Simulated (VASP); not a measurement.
# SnH (F-43m) in VASP: further runs

SnH is run at these levels: PBE; tasks: relaxation of cell and atoms, single point.

Program: VASP 6.6.1. These are calculated values, not measurements. Logs are shortened: lines on timing, memory, paths and dates and some standing lists are left out, and cuts for length are marked.

## (1) The cell of the first run

Symmetry: F-43m, No. 216, cubic system. The conventional cell has a = 5.480 Å, b = 5.480 Å, c = 5.480 Å, α = 90.00°, β = 90.00°, γ = 90.00°. Within 3.1 Å of Sn (site symmetry -43m) lie 4 H at 2.37 Å. Within 3.1 Å of H (site symmetry -43m) lie 4 Sn at 2.37 Å.

The cell was generated, and may not be a known phase.

## (2) Relaxation of cell and atoms, PBE

INCAR

```
PREC = Accurate
ENCUT = 600
EDIFF = 1E-6
ISMEAR = 0
SIGMA = 0.1
LREAL = F
LASPH = T
NELM = 80
ALGO = Normal
ISIF = 3
LWAVE = F
LCHARG = F
GGA = PE
IBRION = 2
NSW = 90
EDIFFG = -0.04
```

KPOINTS

```
Automatic mesh
0
Gamma
  6 6 6
```

POSCAR

```
SnH
1.0
    0.0000000000      2.7399501500      2.7399501500
    2.7399501500      0.0000000000      2.7399501500
    2.7399501500      2.7399501500      0.0000000000
Sn H
1 1
Direct
    0.7500000000      0.7500000000      0.7500000000
    0.0000000000      0.0000000000      0.0000000000
```

Potentials or basis: VASP PAW PBE potentials, release 64 (Sn_d, H).

Command:

```bash
$ cat potpaw_PBE.64/Sn_d/POTCAR potpaw_PBE.64/H/POTCAR > POTCAR
$ mpirun -np 1 vasp_std > vasp.out
```

OUTCAR:

```text
PREC = Accurate
   ENCUT = 600
   EDIFF = 1E-6
   ISMEAR = 0
   LREAL = F
   LASPH = T
   NELM = 80
   ISIF = 3
   GGA = PE
   IBRION = 2
   NSW = 90
   EDIFFG = -0.04

 ion  position               nearest neighbor table
   1  0.750  0.750  0.750-
   2  0.000  0.000  0.000-

  LATTYP: Found a face centered cubic cell.
 ALAT       =     5.4799003000

  Lattice vectors:

 A1 = (   0.0000000000,   2.7399501500,   2.7399501500)
 A2 = (   2.7399501500,   0.0000000000,   2.7399501500)
 A3 = (   2.7399501500,   2.7399501500,   0.0000000000)

Analysis of symmetry for initial positions (statically):
=====================================================================
 Subroutine PRICEL returns:
 Original cell was already a primitive cell.

 Routine SETGRP: Setting up the symmetry group for a
 face centered cubic supercell.

 Subroutine GETGRP returns: Found 24 space group operations
 (whereof 24 operations were pure point group operations)
 out of a pool of 48 trial point group operations.

The static configuration has the point symmetry T_d .

Analysis of symmetry for dynamics (positions and initial velocities):
=====================================================================
 Subroutine PRICEL returns:
 Original cell was already a primitive cell.

 Routine SETGRP: Setting up the symmetry group for a
 face centered cubic supercell.

 Subroutine GETGRP returns: Found 24 space group operations
 (whereof 24 operations were pure point group operations)
 out of a pool of 48 trial point group operations.

The dynamic configuration has the point symmetry T_d .

 Subroutine INISYM returns: Found 24 space group operations
 (whereof 24 operations are pure point group operations),
 and found     1 'primitive' translations

----------------------------------------------------------------------------------------

                                     Primitive cell

  volume of cell :      41.1394

  direct lattice vectors                    reciprocal lattice vectors
     0.000000000  2.739950150  2.739950150    -0.182485072  0.182485072  0.182485072
     2.739950150  0.000000000  2.739950150     0.182485072 -0.182485072  0.182485072
     2.739950150  2.739950150  0.000000000     0.182485072  0.182485072 -0.182485072

  length of vectors
     3.874874662  3.874874662  3.874874662     0.316073416  0.316073416  0.316073416

  position of ions in fractional coordinates (direct lattice)
     0.750000000  0.750000000  0.750000000
     0.000000000  0.000000000  0.000000000

  ion indices of the primitive-cell ions
   primitive index   ion index
                 1           1
[... 54 lines left out ...]
 SYSTEM =  unknown system
   PREC   = accura    normal or accurate (medium, high low for compatibility)
   ISTART =      0    job   : 0-new  1-cont  2-samecut
   ICHARG =      2    charge: 1-file 2-atom 10-const
   ISPIN  =      1    spin polarized calculation?
   LNONCOLLINEAR =      F non collinear calculations
   LSORBIT =      F    spin-orbit coupling
   LASPH  =      T    aspherical Exc in radial PAW
   ENCUT  =  600.0 eV  44.10 Ry    6.64 a.u.   7.74  7.74  7.74*2*pi/ulx,y,z
   NELM   =     80;   NELMIN=  2; NELMDL= -5     # of ELM steps
   EDIFF  = 0.1E-05   stopping-criterion for ELM
   LREAL  =      F    real-space projection
   EDIFFG = -.4E-01   stopping-criterion for IOM
   NSW    =     90    number of steps for IOM
   IBRION =      2    ionic relax: 0-MD 1-quasi-New 2-CG
   NFREE  =      1    steps in history (QN), initial steepest desc. (CG)
   ISIF   =      3    stress and relaxation
   ISYM   =      2    0-nonsym 1-usesym 2-fastsym
   POTIM  = 0.5000    time-step for ionic-motion
   TEBEG  =    0.0;   TEEND  =   0.0 temperature during run
   PSTRESS=    0.0 pullay stress
   NELECT =      15.0000    total number of electrons
   NUPDOWN=      -1.0000    fix difference up-down
   EMIN   =  10.00;   EMAX   =-10.00  energy-range for DOS
   EFERMI =   0.00;   METHOD = LEGACY
   ISMEAR =     0;   SIGMA  =   0.10  broadening in eV -4-tet -1-fermi 0-gaus
   EFERMI_NEDOS =   21; number of points for ismear=-14 and -15
   IALGO  =     38    algorithm
   IMIX   =      4    mixing-type and parameters
     AMIX     =   0.40;   BMIX     =  1.00
     AMIX_MAG =   1.60;   BMIX_MAG =  1.00
  volume/ion in A,a.u.               =      20.57       138.81
  Fermi-wavevector in a.u.,A,eV,Ry     =   1.169551  2.210131 18.610731  1.367850
  Thomas-Fermi vector in A             =   2.306022
   LORBIT       =      0    0 simple, 1 ext, 2 COOP (PROOUT), +10 PAW based schemes
   GGA     = PE    functional components
   LHFCALC =     F    Hartree Fock is set to
   AEXX    =    0.0000 exact exchange contribution
   IVDW    =     0    specifies the selected vdW correction
   LEPSILON=     F    determine dielectric tensor
   LRPA    =     F    only Hartree local field effects (RPA)
 conjugate gradient relaxation of ions
 non-spin polarized calculation
 Gauss-broadening in eV      SIGMA  =   0.10
  energy-cutoff  :      600.00
  volume of cell :       41.14
 maximum number of plane-waves:      1384
   NGX = 15   NGY = 15   NGZ = 15

--------------------------------------- Ionic step        1  -------------------------------------------

 number of electron      15.0000003 magnetization

 Free energy of the ion-electron system (eV)
  ---------------------------------------------------
  ext. energy  EPLUGINS =         0.00000000
  ---------------------------------------------------
  free energy    TOTEN  =        -6.03297090 eV

  energy without entropy =       -6.02540464  energy(sigma->0) =       -6.02918777

 E-fermi :   4.5997     XC(G=0):  -8.9737

 val. band max:        4.5988598384   @ k =  -0.3333   0.5000   0.1667
 cond. band min:       4.7396283537   @ k =   0.1667   0.0000   0.0000
 fundamental gap:      0.1407685153
 Fermi energy:         4.5996941647

 k-point     1 :       0.0000    0.0000    0.0000
  band No.  band energies     occupation
      1     -17.0798      2.00000
      2     -17.0798      2.00000
      3     -17.0798      2.00000
      4     -17.0612      2.00000
      5     -17.0612      2.00000
      6      -5.4068      2.00000
      7       6.0337      0.00000
      8       9.0025      0.00000
      9       9.0025      0.00000
     10       9.0025      0.00000
     11      13.1403      0.00000
[... 315 lines left out ...]
--------------------------------------- Ionic step        4  -------------------------------------------

 number of electron      15.0000002 magnetization

 Free energy of the ion-electron system (eV)
  ---------------------------------------------------
  ext. energy  EPLUGINS =         0.00000000
  ---------------------------------------------------
  free energy    TOTEN  =        -6.18575988 eV

  energy without entropy =       -6.17979989  energy(sigma->0) =       -6.18277988

 E-fermi :   6.4821     XC(G=0):  -9.8242

 val. band max:        6.4595819222   @ k =  -0.3333   0.1667   0.0000
 cond. band min:       6.8131852688   @ k =   0.5000   0.1667   0.0000
 fundamental gap:      0.3536033466
 Fermi energy:         6.4821171917

 k-point     1 :       0.0000    0.0000    0.0000
  band No.  band energies     occupation
      1     -15.1969      2.00000
      2     -15.1969      2.00000
      3     -15.1969      2.00000
      4     -15.1520      2.00000
      5     -15.1520      2.00000
      6      -4.8444      2.00000
      7       8.4111      0.00000
      8      12.0362      0.00000
      9      12.0362      0.00000
     10      12.0362      0.00000
     11      15.7560      0.00000
[... 237 lines left out ...]
  FREE ENERGIE OF THE ION-ELECTRON SYSTEM (eV)
  ---------------------------------------------------
  free  energy   TOTEN  =        -6.1857598777 eV

  energy  without entropy=       -6.1797998899  energy(sigma->0) =       -6.18277988

 reached required accuracy - stopping structural energy minimisation
```

OSZICAR:

```text
N       E                     dE             d eps       ncg     rms          rms(c)
DAV:   1     0.718229735069E+02    0.71823E+02   -0.78508E+03   355   0.184E+03
DAV:   2    -0.965129473751E+00   -0.72788E+02   -0.70394E+02   358   0.326E+02
DAV:   3    -0.613311391914E+01   -0.51680E+01   -0.50247E+01   417   0.834E+01
[... 31 lines left out ...]
DAV:   2    -0.619356519752E+01    0.33930E-01   -0.56808E-02   397   0.529E+00    0.486E-01
DAV:   3    -0.618610255497E+01    0.74626E-02   -0.22059E-02   437   0.306E+00    0.614E-02
DAV:   4    -0.618578959452E+01    0.31296E-03   -0.63873E-04   367   0.367E-01    0.191E-02
DAV:   5    -0.618576057338E+01    0.29021E-04   -0.31747E-05   423   0.594E-02    0.855E-03
DAV:   6    -0.618575987765E+01    0.69572E-06   -0.57366E-06   376   0.400E-02
   4 F= -.61857599E+01 E0= -.61827799E+01  d E =-.152789E+00
```

Run time: 22 s. Hardware: 1 thread of Intel Xeon (Emerald Rapids), shared host; peak memory 0.19 GiB.

What came out:

* Free energy: -6.1858 eV
* Relaxed volume: 16.90 Å³/atom
* Relaxed cell: a = 3.629 Å, b = 3.629 Å, c = 3.629 Å, α = 60.00°, β = 60.00°, γ = 60.00°
* Space group after relaxing (to 0.1 Å): F-43m (No. 216)
* Energy gained by relaxing: 76.4 meV/atom
* Ionic steps: 4
* Pressure after relaxing: 0.1 GPa
* Band gap on the k mesh: zero (an odd number of electrons rules out a gap without spin polarisation)

Step by step:
| step | energy change (eV) | largest force (eV/Å) | pressure (GPa) | volume (Å³) |
| --- | --- | --- | --- | --- |
| 1 | 0.0000 | 0.0000 | -5.52 | 41.14 |
| 2 | -0.1168 | 0.0000 | -3.33 | 37.06 |
| 3 | -0.1519 | 0.0000 | -0.64 | 34.36 |
| 4 | -0.1528 | 0.0000 | 0.12 | 33.80 |

Final structure:
```
Sn H
1.0
     0.00000    2.56617    2.56617
     2.56617    0.00000    2.56617
     2.56617    2.56617    0.00000
Sn H
1 1
Direct
  0.75000 0.75000 0.75000
  0.00000 0.00000 0.00000
```

Caveat: the volume moved by over 15 % at a fixed basis, so the end points are rough; spin-orbit coupling is left out, which moves the levels of the heavy elements; an odd number of electrons without spin polarisation forces a metal; a magnetic or distorted state may lie lower.

(Part 1 of 2 ends here.)

The gap in the log of VASP goes by the Fermi energy; the results here count the filled bands.